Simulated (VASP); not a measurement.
ZrSe2, 3 atoms in the cell. The cell holds a slab with vacuum, 3 atoms: a = 3.701 Å, b = 3.701 Å, c = 24.260 Å, α = 90.00°, β = 90.00°, γ = 120.00°. 

```yaml
Program: VASP 6.6.1
Task: single point
Functional: PBE
Dispersion: D3(BJ)
Potentials_or_basis: VASP PAW PBE potentials, release 64 (Se, Zr_sv)
Cutoff: 400 eV
k_mesh: 12 × 12 × 1
Occupations: gaussian, width 0.04 eV
Spin: no spin polarisation
Dipole_correction: yes
Further_INCAR_settings: ALGO = Normal; EDIFF = 1e-06; NBANDS = 19; NELMDL = -8
```

Potentials or basis: VASP PAW PBE potentials, release 64 (Se, Zr_sv).

Run with:

```bash
$ cat potpaw_PBE.64/Se/POTCAR potpaw_PBE.64/Zr_sv/POTCAR > POTCAR
$ mpirun -np 1 vasp_std > vasp.out
```

Hardware: 1 thread of Intel Xeon 8481C (shared host).

Q: Estimate the wall time of this run.

A: Wall time 96 s on 1 thread of Intel Xeon 8481C, on a shared host, peak memory 0.33 GiB. Counts: scf iterations 24, k points 19.
